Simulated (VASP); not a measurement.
# BaTe (I4/mmm) in VASP: notebook

BaTe is run at these levels: PBE; tasks: single point.

All numbers are computed with VASP 6.6.1; they aren't measurements. Logs are shortened: lines on timing, memory, paths and dates and some standing lists are left out, and cuts for length are marked.

**1. The cell of the first run**

The structure is tetragonal, space group I4/mmm (No. 139). Conventional cell: a = 5.147 Å, b = 5.147 Å, c = 6.939 Å, α = 90.00°, β = 90.00°, γ = 90.00°. Ba (site symmetry 4/mmm) has 6 Te at 3.47 to 3.64 Å within 4.6 Å. Within 4.6 Å of Te (site symmetry 4/mmm) lie 6 Ba at 3.47 to 3.64 Å.

**2. Single point, PBE (biaxial strain in the a-b plane: +3.0 %)**

INCAR reads:

```
ALGO     = Normal         # electronic algorithm
EDIFF    = 1E-6           # SCF threshold, eV
ENCUT    = 520            # plane-wave cutoff, eV
GGA      = PE             # functional
ISIF     = 2              # what is computed and relaxed
ISMEAR   = 0              # smearing method
LASPH    = True           # aspherical terms in the spheres
LCHARG   = False          # write CHGCAR
LREAL    = False          # projectors in reciprocal space
LWAVE    = False          # write WAVECAR
NBANDS   = 24             # bands
NELM     = 60             # most SCF steps
PREC     = Accurate       # precision mode
SIGMA    = 0.02           # smearing width, eV
```

KPOINTS reads:

```
k-points
0
Gamma
  6 6 4
```

POSCAR reads:

```
BaTe
1.0
    3.6392875402      3.6392875402      0.0000000000
   -3.6392875402      3.6392875402      0.0000000000
    0.0000000000      0.0000000000      6.9393793485
Ba Te
2 2
Direct
    0.0000000000      0.0000000000      0.0000000000
    0.5000000000      0.5000000000      0.5000000000
    0.5000000000      0.5000000000      0.0000000000
    0.0000000000      0.0000000000      0.5000000000
```

Potentials or basis: VASP PAW PBE potentials, release 64 (Ba_sv, Te).

The run is started by

```bash
$ cat potpaw_PBE.64/Ba_sv/POTCAR potpaw_PBE.64/Te/POTCAR > POTCAR
$ mpirun -np 1 vasp_std > vasp.out
```

OUTCAR:

```text
EDIFF = 1E-6
   ENCUT = 520
   GGA = PE
   ISIF = 2
   ISMEAR = 0
   LASPH = True
   LREAL = False
   NELM = 60
   PREC = Accurate

 ion  position               nearest neighbor table
   1  0.000  0.000  0.000-   4 3.47   4 3.47   3 3.64   3 3.64   3 3.64   3 3.64
   2  0.500  0.500  0.500-   3 3.47   3 3.47   4 3.64   4 3.64   4 3.64   4 3.64
   3  0.500  0.500  0.000-   2 3.47   2 3.47   1 3.64   1 3.64   1 3.64   1 3.64
   4  0.000  0.000  0.500-   1 3.47   1 3.47   2 3.64   2 3.64   2 3.64   2 3.64

  LATTYP: Found a simple tetragonal cell.
 ALAT       =     5.1467297967
 C/A-ratio  =     1.3483084643

  Lattice vectors:

 A1 = (   3.6392875402,   3.6392875402,   0.0000000000)
 A2 = (  -3.6392875402,   3.6392875402,   0.0000000000)
 A3 = (   0.0000000000,   0.0000000000,   6.9393793485)

Analysis of symmetry for initial positions (statically):
=====================================================================
 Subroutine PRICEL returns following result:

  LATTYP: Found a body centered tetragonal cell.
 ALAT       =     5.1467297967
 C/A-ratio  =     1.3483084643

  Lattice vectors:

 A1 = (   0.0000000000,  -3.6392875402,  -3.4696896743)
 A2 = (   0.0000000000,   3.6392875402,  -3.4696896742)
 A3 = (   3.6392875402,   0.0000000000,   3.4696896743)

   2 primitive cells build up your supercell.

 Routine SETGRP: Setting up the symmetry group for a
 simple tetragonal supercell.

 Subroutine GETGRP returns: Found 16 space group operations
 (whereof 16 operations were pure point group operations)
 out of a pool of 16 trial point group operations.

The static configuration has the point symmetry D_4h.

Analysis of symmetry for dynamics (positions and initial velocities):
=====================================================================
 Subroutine PRICEL returns following result:

  LATTYP: Found a body centered tetragonal cell.
 ALAT       =     5.1467297967
 C/A-ratio  =     1.3483084643

  Lattice vectors:

 A1 = (   0.0000000000,  -3.6392875402,  -3.4696896743)
 A2 = (   0.0000000000,   3.6392875402,  -3.4696896742)
 A3 = (   3.6392875402,   0.0000000000,   3.4696896743)

   2 primitive cells build up your supercell.

 Routine SETGRP: Setting up the symmetry group for a
 simple tetragonal supercell.

 Subroutine GETGRP returns: Found 16 space group operations
 (whereof 16 operations were pure point group operations)
 out of a pool of 16 trial point group operations.

The dynamic configuration has the point symmetry D_4h.

 Subroutine INISYM returns: Found 16 space group operations
 (whereof 16 operations are pure point group operations),
 and found     2 'primitive' translations

----------------------------------------------------------------------------------------

                                     Primitive cell

  volume of cell :      91.9080

  direct lattice vectors                    reciprocal lattice vectors
     0.000000000 -3.639287540 -3.469689674     0.137389529 -0.137389529 -0.144105106
     0.000000000  3.639287540 -3.469689674     0.137389529  0.137389529 -0.144105106
     3.639287540  0.000000000  3.469689674     0.274779057  0.000000000  0.000000000

  length of vectors
     5.028236295  5.028236295  5.028236295     0.241905037  0.241905037  0.274779057

  position of ions in fractional coordinates (direct lattice)
     0.000000000  0.000000000  0.000000000
     0.500000000  0.500000000  0.000000000

  ion indices of the primitive-cell ions
   primitive index   ion index
                 1           1
                 2           4

----------------------------------------------------------------------------------------

 KPOINTS: k-points

Automatic generation of k-mesh.
 Grid dimensions read from file:
 generate k-points for:    6    6    4

 Generating k-lattice:

  Cartesian coordinates                     Fractional coordinates (reciprocal lattice)
     0.022898255  0.022898255  0.000000000     0.166666667  0.000000000  0.000000000
    -0.022898255  0.022898255  0.000000000     0.000000000  0.166666667  0.000000000
     0.000000000  0.000000000  0.036026277     0.000000000  0.000000000  0.250000000

  Length of vectors
     0.032383022  0.032383022  0.036026277

  Shift w.r.t. Gamma in fractional coordinates (k-lattice)
     0.000000000  0.000000000  0.000000000

 Subroutine IBZKPT returns following result:
 ===========================================

 Found     30 irreducible k-points:

 Following reciprocal coordinates:
            Coordinates               Weight
  0.000000  0.000000  0.000000      1.000000
  0.166667  0.000000  0.000000      4.000000
  0.333333  0.000000  0.000000      4.000000
  0.500000  0.000000  0.000000      2.000000
  0.166667  0.166667  0.000000      4.000000
  0.333333  0.166667  0.000000      8.000000
[... 16 lines left out ...]
  0.333333  0.000000  0.500000      4.000000
  0.500000  0.000000  0.500000      2.000000
 [... further k-points ...]
   k-points           NKPTS =     30   k-points in BZ     NKDIM =     30   number of bands    NBANDS=     24
   number of dos      NEDOS =    301   number of ions     NIONS =      4
   total plane-waves  NPLWV =  86400
   dimension x,y,z NGX =    40 NGY =   40 NGZ =   54
   dimension x,y,z NGXF=    80 NGYF=   80 NGZF=  108
   ions per type =               2   2
   NGX,Y,Z   is equivalent  to a cutoff of  12.92, 12.92, 12.94 a.u.
   NGXF,Y,Z  is equivalent  to a cutoff of  25.84, 25.84, 25.87 a.u.
 SYSTEM =  unknown system
   PREC   = accura    normal or accurate (medium, high low for compatibility)
   ISTART =      0    job   : 0-new  1-cont  2-samecut
   ICHARG =      2    charge: 1-file 2-atom 10-const
   ISPIN  =      1    spin polarized calculation?
   LNONCOLLINEAR =      F non collinear calculations
   LSORBIT =      F    spin-orbit coupling
   LASPH  =      T    aspherical Exc in radial PAW
   ENCUT  =  520.0 eV  38.22 Ry    6.18 a.u.   9.57  9.57 12.90*2*pi/ulx,y,z
   NELM   =     60;   NELMIN=  2; NELMDL= -5     # of ELM steps
   EDIFF  = 0.1E-05   stopping-criterion for ELM
   LREAL  =      F    real-space projection
   EDIFFG = 0.1E-04   stopping-criterion for IOM
   NSW    =      0    number of steps for IOM
   IBRION =     -1    ionic relax: 0-MD 1-quasi-New 2-CG
   NFREE  =      0    steps in history (QN), initial steepest desc. (CG)
   ISIF   =      2    stress and relaxation
   ISYM   =      2    0-nonsym 1-usesym 2-fastsym
   POTIM  = 0.5000    time-step for ionic-motion
   TEBEG  =    0.0;   TEEND  =   0.0 temperature during run
   PSTRESS=    0.0 pullay stress
   NELECT =      32.0000    total number of electrons
   NUPDOWN=      -1.0000    fix difference up-down
   EMIN   =  10.00;   EMAX   =-10.00  energy-range for DOS
   EFERMI =   0.00;   METHOD = LEGACY
   ISMEAR =     0;   SIGMA  =   0.02  broadening in eV -4-tet -1-fermi 0-gaus
   EFERMI_NEDOS =   21; number of points for ismear=-14 and -15
   IALGO  =     38    algorithm
   IMIX   =      4    mixing-type and parameters
     AMIX     =   0.40;   BMIX     =  1.00
     AMIX_MAG =   1.60;   BMIX_MAG =  1.00
  volume/ion in A,a.u.               =      45.95       310.11
  Fermi-wavevector in a.u.,A,eV,Ry     =   0.914107  1.727412 11.368914  0.835592
  Thomas-Fermi vector in A             =   2.038696
   LORBIT       =      0    0 simple, 1 ext, 2 COOP (PROOUT), +10 PAW based schemes
   GGA     = PE    functional components
   LHFCALC =     F    Hartree Fock is set to
   AEXX    =    0.0000 exact exchange contribution
   IVDW    =     0    specifies the selected vdW correction
   LEPSILON=     F    determine dielectric tensor
   LRPA    =     F    only Hartree local field effects (RPA)
 non-spin polarized calculation
 Gauss-broadening in eV      SIGMA  =   0.02
  energy-cutoff  :      520.00
  volume of cell :      183.82
 maximum number of plane-waves:      4994
 NGX is ok and might be reduce to    40

 number of electron      32.0000001 magnetization

 Free energy of the ion-electron system (eV)
  ---------------------------------------------------
  ext. energy  EPLUGINS =         0.00000000
  ---------------------------------------------------
  free energy    TOTEN  =       -17.19757536 eV

  energy without entropy =      -17.19757536  energy(sigma->0) =      -17.19757536

 E-fermi :   2.0600     XC(G=0):  -7.9684

 val. band max:        1.9264731560   @ k =   0.0000   0.0000   0.0000
 cond. band min:       3.5123028400   @ k =   0.0000   0.0000   0.0000
 fundamental gap:      1.5858296839
 Fermi energy:         2.0599760055

 k-point     1 :       0.0000    0.0000    0.0000
  band No.  band energies     occupation
      1     -25.3441      2.00000
      2     -25.3308      2.00000
      3     -10.6404      2.00000
      4     -10.5536      2.00000
      5     -10.5536      2.00000
      6     -10.4814      2.00000
[... 16 lines left out ...]
     23       5.5489      0.00000
     24       6.2039      0.00000

 k-point     2 :       0.1667    0.0000    0.0000
  band No.  band energies     occupation
      1     -25.3426      2.00000
      2     -25.3311      2.00000
      3     -10.6283      2.00000
      4     -10.5858      2.00000
      5     -10.5447      2.00000
      6     -10.5260      2.00000
[... 16 lines left out ...]
     23       5.8582      0.00000
     24       6.7079      0.00000

 k-point     3 :       0.3333    0.0000    0.0000
  band No.  band energies     occupation
      1     -25.3391      2.00000
      2     -25.3324      2.00000
      3     -10.6447      2.00000
      4     -10.6129      2.00000
      5     -10.5961      2.00000
      6     -10.5231      2.00000
[... 16 lines left out ...]
     23       6.4500      0.00000
     24       6.7370      0.00000
[... 514 lines left out ...]
 k-point    23 :       0.3333    0.0000    0.5000
  band No.  band energies     occupation
      1     -25.3357      2.00000
      2     -25.3357      2.00000
      3     -10.7499      2.00000
      4     -10.7499      2.00000
      5     -10.5044      2.00000
      6     -10.5044      2.00000
[... 16 lines left out ...]
     23       6.7485      0.00000
     24       6.7485      0.00000

 k-point    24 :       0.5000    0.0000    0.5000
  band No.  band energies     occupation
      1     -25.3351      2.00000
      2     -25.3351      2.00000
      3     -10.7839      2.00000
      4     -10.7839      2.00000
      5     -10.5001      2.00000
      6     -10.5001      2.00000
[... 16 lines left out ...]
     23       6.6577      0.00000
     24       6.6577      0.00000

 [... further k-points ...]
[... 5 lines left out ...]
  --------------------------------------------------------------------------------------
  -------------------------------------------------------------------------------------
  Total       -1.7460937     -1.7460937      1.2319483      0.0000000     -0.0000000     -0.0000000
  in kB      -15.2193029    -15.2193029     10.7379087      0.0000000     -0.0000000     -0.0000000
  external PRESSURE =      -6.5668990 kB  Pullay stress =       0.0000000 kB

 VOLUME and BASIS-vectors are now :
 -----------------------------------------------------------------------------
  energy-cutoff  :      520.00
  volume of cell :      183.82
      direct lattice vectors                 reciprocal lattice vectors
     3.639287540  3.639287540  0.000000000     0.137389529  0.137389529  0.000000000
    -3.639287540  3.639287540  0.000000000    -0.137389529  0.137389529  0.000000000
     0.000000000  0.000000000  6.939379349     0.000000000  0.000000000  0.144105106

 POSITION                                       TOTAL-FORCE (eV/Angst)
 -----------------------------------------------------------------------------------
      0.00000      0.00000      0.00000        -0.000000      0.000000      0.000000
      0.00000      3.63929      3.46969         0.000000      0.000000      0.000000
      0.00000      3.63929      0.00000         0.000000     -0.000000     -0.000000
      0.00000      0.00000      3.46969        -0.000000     -0.000000     -0.000000
 -----------------------------------------------------------------------------------
    total drift:                                0.000000     -0.000000     -0.000000

  FREE ENERGIE OF THE ION-ELECTRON SYSTEM (eV)
  ---------------------------------------------------
  free  energy   TOTEN  =       -17.1975753642 eV

  energy  without entropy=      -17.1975753642  energy(sigma->0) =      -17.19757536
```

It took 3.9 min on 1 thread of Intel Xeon 8259CL, shared host; peak memory 0.35 GiB.

What came out:

```yaml
Free_energy: -17.1976 eV
Pressure: -0.7 GPa
Band_gap_on_the_k_mesh: 1.59 eV
```

Stress tensor (GPa, compression positive):
```
-1.52  0.00  0.00
 0.00 -1.52  0.00
 0.00  0.00  1.07
```

Levels at points of the mesh, in eV from the valence-band top:
| k point | band 14 | band 15 | band 16 | band 17 | band 18 | band 19 |
| --- | --- | --- | --- | --- | --- | --- |
| (0.00, 0.00, 0.00) | -0.10 | -0.10 | 0.00 | 1.59 | 2.51 | 2.80 |
| (0.50, 0.00, 0.00) | -0.98 | -0.68 | -0.68 | 3.57 | 3.57 | 3.85 |
| (0.50, 0.50, 0.00) | -0.43 | -0.37 | -0.37 | 1.59 | 1.59 | 4.05 |
| (0.00, 0.00, 0.50) | -0.44 | -0.44 | -0.44 | 2.17 | 2.17 | 3.30 |
| (0.50, 0.00, 0.50) | -1.08 | -1.06 | -1.06 | 4.02 | 4.02 | 4.50 |
| (0.50, 0.50, 0.50) | -1.03 | -1.03 | -1.03 | 3.61 | 3.61 | 3.61 |

Caveat: the cell differs from its parent crystal (biaxial strain in the a-b plane: +3.0 %); spin-orbit coupling is left out, which moves the levels of the heavy elements.

**3. Single point, PBE (biaxial strain in the a-b plane: +3.0 %, then relaxed in part)**

INCAR reads:

```
SYSTEM = BaTe
PREC     = Accurate       ! precision mode
ENCUT    = 520            ! plane-wave cutoff, eV
EDIFF    = 1E-6           ! SCF threshold, eV
ISMEAR   = 0              ! smearing method
SIGMA    = 0.02           ! smearing width, eV
LREAL    = .False.        ! projectors in reciprocal space
LASPH    = .True.         ! aspherical terms in the spheres
NELM     = 100            ! most SCF steps
ALGO     = Normal         ! electronic algorithm
ISIF     = 2              ! what is computed and relaxed
LWAVE    = .False.        ! write WAVECAR
LCHARG   = .False.        ! write CHGCAR
GGA      = PE             ! functional
NBANDS   = 24             ! bands
```

KPOINTS reads:

```
regular mesh
0
Gamma
  6 6 4
  0 0 0
```

POSCAR, as its differences from that of step 2:

```diff
@@ -4,3 +4,3 @@
    -3.6392875402      3.6392875402      0.0000000000
-    0.0000000000      0.0000000000      6.9393793485
+    0.0000000000      0.0000000000      7.0047937192
 Ba Te
```

Potentials or basis: VASP PAW PBE potentials, release 64 (Ba_sv, Te).

The run is started by

```bash
$ cat potpaw_PBE.64/Ba_sv/POTCAR potpaw_PBE.64/Te/POTCAR > POTCAR
$ mpirun -np 1 vasp_std > vasp.out
```

It took 3.4 min on 1 thread of Intel Xeon 8259CL, shared host; peak memory 0.35 GiB.

It converged, with:

| Quantity | Value |
| --- | --- |
| Free energy | -17.2052 eV |
| Pressure | -0.9 GPa |
| Band gap on the k mesh | 1.62 eV |

Stress tensor (GPa, compression positive):
```
-1.60  0.00  0.00
 0.00 -1.60  0.00
 0.00  0.00  0.34
```

Levels at points of the mesh, in eV from the valence-band top:
| k point | band 13 | band 14 | band 15 | band 16 | band 17 | band 18 | band 19 | band 20 |
| --- | --- | --- | --- | --- | --- | --- | --- | --- |
| (0.00, 0.00, 0.00) | -0.49 | -0.07 | -0.07 | 0.00 | 1.62 | 2.52 | 2.84 | 2.84 |
| (0.50, 0.00, 0.00) | -0.95 | -0.95 | -0.69 | -0.69 | 3.60 | 3.60 | 3.88 | 3.88 |
| (0.50, 0.50, 0.00) | -0.42 | -0.42 | -0.37 | -0.37 | 1.63 | 1.63 | 4.08 | 4.08 |
| (0.00, 0.00, 0.50) | -0.40 | -0.40 | -0.40 | -0.40 | 2.18 | 2.18 | 3.33 | 3.33 |
| (0.50, 0.00, 0.50) | -1.05 | -1.05 | -1.03 | -1.03 | 4.02 | 4.02 | 4.50 | 4.50 |
| (0.50, 0.50, 0.50) | -0.99 | -0.99 | -0.99 | -0.99 | 3.58 | 3.58 | 3.58 | 3.58 |

Caveat: the cell differs from its parent crystal (biaxial strain in the a-b plane: +3.0 %, then relaxed in part); spin-orbit coupling is left out, which moves the levels of the heavy elements. A k mesh can miss the band edges.

**4. Single point, PBE (biaxial strain in the a-b plane: +4.5 %)**

INCAR reads:

```
ALGO     = Normal         # electronic algorithm
EDIFF    = 1E-7           # SCF threshold, eV
ENCUT    = 520            # plane-wave cutoff, eV
GGA      = PE             # functional
ISIF     = 2              # what is computed and relaxed
ISMEAR   = 0              # smearing method
LASPH    = T              # aspherical terms in the spheres
LCHARG   = F              # write CHGCAR
LREAL    = F              # projectors in reciprocal space
LWAVE    = F              # write WAVECAR
NBANDS   = 24             # bands
NELM     = 100            # most SCF steps
PREC     = Accurate       # precision mode
SIGMA    = 0.02           # smearing width, eV
```

KPOINTS reads:

```
k-points
0
Gamma
  6 6 4
```

POSCAR reads:

```
BaTe
1.0
    3.6922868733      3.6922868733      0.0000000000
   -3.6922868733      3.6922868733      0.0000000000
    0.0000000000      0.0000000000      6.8757801488
Ba Te
2 2
Direct
    0.0000000000      0.0000000000      0.0000000000
    0.5000000000      0.5000000000      0.5000000000
    0.5000000000      0.5000000000      0.0000000000
    0.0000000000      0.0000000000      0.5000000000
```

The run is started by

```bash
$ cat potpaw_PBE.64/Ba_sv/POTCAR potpaw_PBE.64/Te/POTCAR > POTCAR
$ mpirun -np 1 vasp_std > vasp.out
```

It took 4.3 min on 1 thread of Intel Xeon 8259CL, shared host; peak memory 0.35 GiB.

It converged, with:

```yaml
Free_energy: -17.1216 eV
Pressure: -0.9 GPa
Band_gap_on_the_k_mesh: 1.59 eV
```

Stress tensor (GPa, compression positive):
```
-2.16  0.00  0.00
 0.00 -2.16  0.00
 0.00  0.00  1.55
```

Levels at points of the mesh, in eV from the valence-band top:
```csv
k point,band 12,band 13,band 14,band 15,band 16,band 17,band 18,band 19,band 20,band 21
"(0.00, 0.00, 0.00)",-0.58,-0.58,-0.14,-0.14,0.00,1.59,2.35,2.74,2.74,3.14
"(0.50, 0.00, 0.00)",-1.65,-0.96,-0.96,-0.65,-0.65,3.48,3.48,3.75,3.75,4.17
"(0.50, 0.50, 0.00)",-1.26,-0.45,-0.45,-0.37,-0.37,1.60,1.60,3.87,3.87,4.49
"(0.00, 0.00, 0.50)",-1.57,-0.51,-0.51,-0.51,-0.51,2.19,2.19,3.14,3.14,3.70
"(0.50, 0.00, 0.50)",-2.12,-1.10,-1.10,-1.06,-1.06,3.95,3.95,4.40,4.40,4.59
"(0.50, 0.50, 0.50)",-1.40,-1.07,-1.07,-1.07,-1.07,3.67,3.67,3.67,3.67,4.27
```

Caveat: the cell differs from its parent crystal (biaxial strain in the a-b plane: +4.5 %); spin-orbit coupling is left out, which moves the levels of the heavy elements.

(Part 1 of 2 ends here.)
